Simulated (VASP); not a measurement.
# MgSe (m.eB) (F-43m) in VASP: single point with PBEsol

Aim: the single point of MgSe (m.eB) with PBEsol.

All numbers are computed with VASP 6.6.1; they aren't measurements. Logs are shortened: lines on timing, memory, paths and dates and some standing lists are left out, and cuts for length are marked.

## Step 1: The cell of the first run

Symmetry: F-43m, No. 216, cubic system. Conventional cell: a = 5.937 Å, b = 5.937 Å, c = 5.937 Å, α = 90.00°, β = 90.00°, γ = 90.00°. Within 3.4 Å of Mg (site symmetry -43m) lie 4 Se at 2.57 Å. Se (site symmetry -43m) has 4 Mg at 2.57 Å within 3.4 Å.

## Step 2: Single point, PBEsol

INCAR

```
SYSTEM = MgSe
ALGO = Normal
EDIFF = 1E-6
ENCUT = 600
GGA = PS
GGA_COMPAT = .False.
ISIF = 2
ISMEAR = 0
LASPH = .True.
LCHARG = .True.
LELF = .True.
LREAL = .False.
LVHAR = .True.
LWAVE = .False.
NBANDS = 16
NELM = 120
PREC = Accurate
SIGMA = 0.1
```

KPOINTS

```
k-points
0
Gamma
  4 4 4
  0 0 0
```

POSCAR

```
MgSe
1.0
    4.1979968209      0.0000000000      0.0000000000
    0.0000000000      5.9368641120      0.0000000000
    0.0000000000      0.0000000000      4.1979968246
Mg Se
2 2
Direct
    0.0000000000      0.0000000000      0.0000000000
    0.5000000000      0.5000000000      0.4999899000
    0.5000000000      0.2500000000      0.0000000000
    0.0000000000      0.7500000000      0.4999899000
```

Potentials or basis: VASP PAW PBE potentials, release 64 (Mg, Se).

Started as:

```bash
cat potpaw_PBE.64/Mg/POTCAR potpaw_PBE.64/Se/POTCAR > POTCAR
mpirun -np 1 vasp_std > vasp.out
```

OUTCAR:

```text
SYSTEM = MgSe
   EDIFF = 1E-6
   ENCUT = 600
   GGA = PS
   ISIF = 2
   ISMEAR = 0
   LASPH = .True.
   LREAL = .False.
   NELM = 120
   PREC = Accurate

 ion  position               nearest neighbor table
   1  0.000  0.000  0.000-   4 2.57   3 2.57   3 2.57   4 2.57
   2  0.500  0.500  0.500-   3 2.57   4 2.57   4 2.57   3 2.57
   3  0.500  0.250  0.000-   2 2.57   1 2.57   1 2.57   2 2.57
   4  0.000  0.750  0.500-   1 2.57   2 2.57   2 2.57   1 2.57

  LATTYP: Found a simple tetragonal cell.
 ALAT       =     4.1979968209
 C/A-ratio  =     1.4142135798

  Lattice vectors:

 A1 = (  -4.1979968209,   0.0000000000,   0.0000000000)
 A2 = (   0.0000000000,   0.0000000000,   4.1979968246)
 A3 = (   0.0000000000,   5.9368641120,   0.0000000000)

Analysis of symmetry for initial positions (statically):
=====================================================================
 Subroutine PRICEL returns:
 Original cell was already a primitive cell.

 Routine SETGRP: Setting up the symmetry group for a
 simple tetragonal supercell.

 Subroutine GETGRP returns: Found  4 space group operations
 (whereof  2 operations were pure point group operations)
 out of a pool of 16 trial point group operations.

The static configuration has the point symmetry C_1h.
 The point group associated with its full space group is C_2v.

Analysis of symmetry for dynamics (positions and initial velocities):
=====================================================================
 Subroutine PRICEL returns:
 Original cell was already a primitive cell.

 Routine SETGRP: Setting up the symmetry group for a
 simple tetragonal supercell.

 Subroutine GETGRP returns: Found  4 space group operations
 (whereof  2 operations were pure point group operations)
 out of a pool of 16 trial point group operations.

The dynamic configuration has the point symmetry C_1h.
 The point group associated with its full space group is C_2v.

 Subroutine INISYM returns: Found  4 space group operations
 (whereof  2 operations are pure point group operations),
 and found     1 'primitive' translations

----------------------------------------------------------------------------------------

                                     Primitive cell

  volume of cell :     104.6264

  direct lattice vectors                    reciprocal lattice vectors
     4.197996821  0.000000000  0.000000000     0.238208851  0.000000000  0.000000000
     0.000000000  5.936864112  0.000000000     0.000000000  0.168439092  0.000000000
     0.000000000  0.000000000  4.197996825     0.000000000  0.000000000  0.238208851

  length of vectors
     4.197996821  5.936864112  4.197996825     0.238208851  0.168439092  0.238208851

  position of ions in fractional coordinates (direct lattice)
     0.000000000  0.000000000  0.000000000
     0.500000000  0.500000000  0.499989900
     0.500000000  0.250000000  0.000000000
     0.000000000  0.750000000  0.499989900

  ion indices of the primitive-cell ions
   primitive index   ion index
                 1           1
                 2           2
                 3           3
                 4           4

----------------------------------------------------------------------------------------

 KPOINTS: k-points

Automatic generation of k-mesh.
 Grid dimensions read from file:
 generate k-points for:    4    4    4

 Generating k-lattice:

  Cartesian coordinates                     Fractional coordinates (reciprocal lattice)
     0.059552213  0.000000000  0.000000000     0.250000000  0.000000000  0.000000000
     0.000000000  0.042109773  0.000000000     0.000000000  0.250000000  0.000000000
     0.000000000  0.000000000  0.059552213     0.000000000  0.000000000  0.250000000

  Length of vectors
     0.059552213  0.042109773  0.059552213

  Shift w.r.t. Gamma in fractional coordinates (k-lattice)
     0.000000000  0.000000000  0.000000000

 Subroutine IBZKPT returns following result:
 ===========================================

 Found     27 irreducible k-points:

 Following reciprocal coordinates:
            Coordinates               Weight
  0.000000  0.000000  0.000000      1.000000
  0.250000  0.000000  0.000000      2.000000
  0.000000  0.000000 -0.250000      2.000000
  0.500000  0.000000  0.000000      1.000000
  0.000000  0.000000  0.500000      1.000000
  0.000000  0.250000  0.000000      2.000000
[... 16 lines left out ...]
  0.500000  0.500000  0.250000      2.000000
  0.250000  0.500000  0.500000      2.000000
 [... further k-points ...]
   k-points           NKPTS =     27   k-points in BZ     NKDIM =     27   number of bands    NBANDS=     16
   number of dos      NEDOS =    301   number of ions     NIONS =      4
   total plane-waves  NPLWV =  62208
   dimension x,y,z NGX =    36 NGY =   48 NGZ =   36
   dimension x,y,z NGXF=    72 NGYF=   96 NGZF=   72
   ions per type =               2   2
   NGX,Y,Z   is equivalent  to a cutoff of  14.26, 13.44, 14.26 a.u.
   NGXF,Y,Z  is equivalent  to a cutoff of  28.51, 26.88, 28.51 a.u.
 SYSTEM =  MgSe
   PREC   = accura    normal or accurate (medium, high low for compatibility)
   ISTART =      0    job   : 0-new  1-cont  2-samecut
   ICHARG =      2    charge: 1-file 2-atom 10-const
   ISPIN  =      1    spin polarized calculation?
   LNONCOLLINEAR =      F non collinear calculations
   LSORBIT =      F    spin-orbit coupling
   LASPH  =      T    aspherical Exc in radial PAW
   ENCUT  =  600.0 eV  44.10 Ry    6.64 a.u.   8.38 11.86  8.38*2*pi/ulx,y,z
   NELM   =    120;   NELMIN=  2; NELMDL= -5     # of ELM steps
   EDIFF  = 0.1E-05   stopping-criterion for ELM
   LREAL  =      F    real-space projection
   EDIFFG = 0.1E-04   stopping-criterion for IOM
   NSW    =      0    number of steps for IOM
   IBRION =     -1    ionic relax: 0-MD 1-quasi-New 2-CG
   NFREE  =      0    steps in history (QN), initial steepest desc. (CG)
   ISIF   =      2    stress and relaxation
   ISYM   =      2    0-nonsym 1-usesym 2-fastsym
   POTIM  = 0.5000    time-step for ionic-motion
   TEBEG  =    0.0;   TEEND  =   0.0 temperature during run
   PSTRESS=    0.0 pullay stress
   NELECT =      16.0000    total number of electrons
   NUPDOWN=      -1.0000    fix difference up-down
   EMIN   =  10.00;   EMAX   =-10.00  energy-range for DOS
   EFERMI =   0.00;   METHOD = LEGACY
   ISMEAR =     0;   SIGMA  =   0.10  broadening in eV -4-tet -1-fermi 0-gaus
   EFERMI_NEDOS =   21; number of points for ismear=-14 and -15
   IALGO  =     38    algorithm
   IMIX   =      4    mixing-type and parameters
     AMIX     =   0.40;   BMIX     =  1.00
     AMIX_MAG =   1.60;   BMIX_MAG =  1.00
  volume/ion in A,a.u.               =      26.16       176.51
  Fermi-wavevector in a.u.,A,eV,Ry     =   0.875456  1.654372 10.427824  0.766423
  Thomas-Fermi vector in A             =   1.995129
   LORBIT       =      0    0 simple, 1 ext, 2 COOP (PROOUT), +10 PAW based schemes
   GGA     = PS    functional components
   LHFCALC =     F    Hartree Fock is set to
   AEXX    =    0.0000 exact exchange contribution
   IVDW    =     0    specifies the selected vdW correction
   LEPSILON=     F    determine dielectric tensor
   LRPA    =     F    only Hartree local field effects (RPA)
 non-spin polarized calculation
 Gauss-broadening in eV      SIGMA  =   0.10
  energy-cutoff  :      600.00
  volume of cell :      104.63
 maximum number of plane-waves:      3531
 NGX is ok and might be reduce to    36
   NGX = 17   NGY = 23   NGZ = 17

 number of electron      16.0000000 magnetization

 Free energy of the ion-electron system (eV)
  ---------------------------------------------------
  ext. energy  EPLUGINS =         0.00000000
  ---------------------------------------------------
  free energy    TOTEN  =       -15.99640169 eV

  energy without entropy =      -15.99640169  energy(sigma->0) =      -15.99640169

 E-fermi :   1.0677     XC(G=0):  -8.3711

 val. band max:        0.6155978247   @ k =   0.0000   0.0000   0.0000
 cond. band min:       3.1354084028   @ k =   0.0000   0.0000   0.0000
 fundamental gap:      2.5198105780
 Fermi energy:         1.0676637653

 k-point     1 :       0.0000    0.0000    0.0000
  band No.  band energies     occupation
      1     -11.0241      2.00000
      2     -10.2705      2.00000
      3      -2.3641      2.00000
      4      -0.5123      2.00000
      5      -0.5123      2.00000
      6       0.6147      2.00000
[... 8 lines left out ...]
     15      10.8709      0.00000
     16      10.8713      0.00000

 k-point     2 :       0.2500    0.0000    0.0000
  band No.  band energies     occupation
      1     -10.8367      2.00000
      2     -10.2823      2.00000
      3      -2.0552      2.00000
      4      -1.3642      2.00000
      5      -0.8406      2.00000
      6      -0.2805      2.00000
[... 8 lines left out ...]
     15       9.4090      0.00000
     16       9.6380      0.00000

 k-point     3 :       0.0000    0.0000   -0.2500
  band No.  band energies     occupation
      1     -10.8367      2.00000
      2     -10.2823      2.00000
      3      -2.0552      2.00000
      4      -1.3642      2.00000
      5      -0.8406      2.00000
      6      -0.2805      2.00000
[... 8 lines left out ...]
     15       9.4090      0.00000
     16       9.6380      0.00000

 k-point     4 :       0.5000    0.0000    0.0000
  band No.  band energies     occupation
      1     -10.4683      2.00000
      2     -10.4683      2.00000
      3      -1.9734      2.00000
      4      -1.9734      2.00000
      5      -0.8956      2.00000
      6      -0.8956      2.00000
[... 8 lines left out ...]
     15       8.5235      0.00000
     16       8.5235      0.00000
[... 324 lines left out ...]
 k-point    22 :       0.2500    0.5000    0.2500
  band No.  band energies     occupation
      1     -10.4683      2.00000
      2     -10.4683      2.00000
      3      -1.9738      2.00000
      4      -1.9738      2.00000
      5      -0.8948      2.00000
      6      -0.8948      2.00000
[... 8 lines left out ...]
     15       8.5234      0.00000
     16       8.5234      0.00000

 k-point    23 :       0.5000    0.5000    0.2500
  band No.  band energies     occupation
      1     -10.3627      2.00000
      2     -10.3627      2.00000
      3      -2.3131      2.00000
      4      -2.3131      2.00000
      5      -0.8020      2.00000
      6      -0.8020      2.00000
[... 8 lines left out ...]
     15       8.8768      0.00000
     16       8.8768      0.00000

 k-point    24 :       0.2500    0.5000    0.5000
  band No.  band energies     occupation
      1     -10.3627      2.00000
      2     -10.3627      2.00000
      3      -2.3131      2.00000
      4      -2.3131      2.00000
      5      -0.8020      2.00000
      6      -0.8020      2.00000
[... 8 lines left out ...]
     15       8.8768      0.00000
     16       8.8768      0.00000

 [... further k-points ...]
[... 5 lines left out ...]
  --------------------------------------------------------------------------------------
  -------------------------------------------------------------------------------------
  Total        0.0707504     -0.0476558      0.0707417      0.0000000      0.0000000      0.0000000
  in kB        1.0834234     -0.7297681      1.0832901      0.0000000      0.0000000      0.0000000
  external PRESSURE =       0.4789818 kB  Pullay stress =       0.0000000 kB

 VOLUME and BASIS-vectors are now :
 -----------------------------------------------------------------------------
  energy-cutoff  :      600.00
  volume of cell :      104.63
      direct lattice vectors                 reciprocal lattice vectors
     4.197996821  0.000000000  0.000000000     0.238208851  0.000000000  0.000000000
     0.000000000  5.936864112  0.000000000     0.000000000  0.168439092  0.000000000
     0.000000000  0.000000000  4.197996825     0.000000000  0.000000000  0.238208851

 POSITION                                       TOTAL-FORCE (eV/Angst)
 -----------------------------------------------------------------------------------
      0.00000      0.00000      0.00000         0.000000     -0.000000     -0.000193
      2.09900      2.96843      2.09896         0.000000     -0.000000      0.000193
      2.09900      1.48422      0.00000         0.000000      0.000000     -0.000223
      0.00000      4.45265      2.09896         0.000000      0.000000      0.000223
 -----------------------------------------------------------------------------------
    total drift:                                0.000000      0.000000      0.000000

  FREE ENERGIE OF THE ION-ELECTRON SYSTEM (eV)
  ---------------------------------------------------
  free  energy   TOTEN  =       -15.9964016892 eV

  energy  without entropy=      -15.9964016892  energy(sigma->0) =      -15.99640169
```

Run time: 32 s. Hardware: 1 thread of Intel Xeon 6975P-C (Granite Rapids), shared host; peak memory 0.25 GiB.

Results:

```yaml
Free_energy: -15.9964 eV
Pressure: 0.0 GPa
Band_gap_on_the_k_mesh: 2.52 eV
```

Levels at points of the mesh, in eV from the valence-band top:
| k point | band 5 | band 6 | band 7 | band 8 | band 9 | band 10 | band 11 | band 12 |
| --- | --- | --- | --- | --- | --- | --- | --- | --- |
| (0.00, 0.00, 0.00) | -1.13 | 0.00 | 0.00 | 0.00 | 2.52 | 3.28 | 4.82 | 7.06 |
| (0.50, 0.00, 0.00) | -1.51 | -1.51 | -0.39 | -0.39 | 5.45 | 5.45 | 6.24 | 6.24 |
| (0.00, 0.00, 0.50) | -1.51 | -1.51 | -0.39 | -0.39 | 5.45 | 5.45 | 6.24 | 6.24 |
| (0.00, 0.50, 0.00) | -0.63 | -0.63 | -0.63 | -0.63 | 4.48 | 4.48 | 5.60 | 5.60 |
| (0.50, 0.50, 0.00) | -0.37 | -0.37 | -0.37 | -0.37 | 4.14 | 4.14 | 6.86 | 6.86 |
| (0.00, 0.50, 0.50) | -0.37 | -0.37 | -0.37 | -0.37 | 4.14 | 4.14 | 6.86 | 6.86 |
| (0.50, 0.00, 0.50) | -1.13 | -1.13 | -1.13 | -1.13 | 3.28 | 3.28 | 4.81 | 4.81 |
| (0.50, 0.50, 0.50) | -1.92 | -1.92 | -1.43 | -1.43 | 5.07 | 5.07 | 7.13 | 7.13 |

Caveat: the PAW data sets were made with another functional, which shifts forces and pressure a little. As with any semilocal functional, this PBEsol gap is likely too small.
